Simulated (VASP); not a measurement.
RbBr:

```
Rb Br
1.0
     0.00000    3.42750    3.42750
     3.42750    0.00000    3.42750
     3.42750    3.42750    0.00000
Rb Br
1 1
Direct
  0.00000 0.00000 0.00000
  0.50000 0.50000 0.50000
```

| Item | Value |
| --- | --- |
| Program | VASP 6.6.1 |
| Task | relaxation of cell and atoms |
| Functional | PBE |
| Potentials or basis | VASP PAW PBE potentials, release 64 (Rb_sv, Br) |
| Cutoff | 500 eV |
| k mesh | 6 × 6 × 6 |
| Occupations | gaussian, width 0.02 eV |
| Spin | no spin polarisation |

At the start: pressure 1.0 GPa; volume 40.27 Å³/atom.

Problem. Where does the relaxation end?

Solution. Over 4 steps the energy falls by 8.8 meV/atom and the volume is 43.25 Å³/atom (+7.4 %); space group Fm-3m (No. 225, to 0.1 Å) before and after.

Step by step:
```
step  energy change (eV)  largest force (eV/Å)  pressure (GPa)  volume (Å³)
   1              0.0000                0.0000            1.02        80.53
   2             -0.0136                0.0000            0.45        83.55
   3             -0.0175                0.0000           -0.06        86.92
   4             -0.0176                0.0000            0.00        86.51
```

Final structure:
```yaml
crystal:
  lattice:
    - [0.00000, 3.51031, 3.51031]
    - [3.51031, 0.00000, 3.51031]
    - [3.51031, 3.51031, 0.00000]
  atoms:
    - { symbol: Rb, position: [0.00000, 0.00000, 0.00000] }
    - { symbol: Br, position: [0.50000, 0.50000, 0.50000] }
```

Time and hardware: the PBE cell relaxation behind this (2 atoms in its input) took 58 s of wall time on one MPI rank of AMD EPYC 7R13 (Zen 3). Launch command: `mpirun -np 1 vasp_std > vasp.out`. The host was shared with other jobs, which can slow a run.
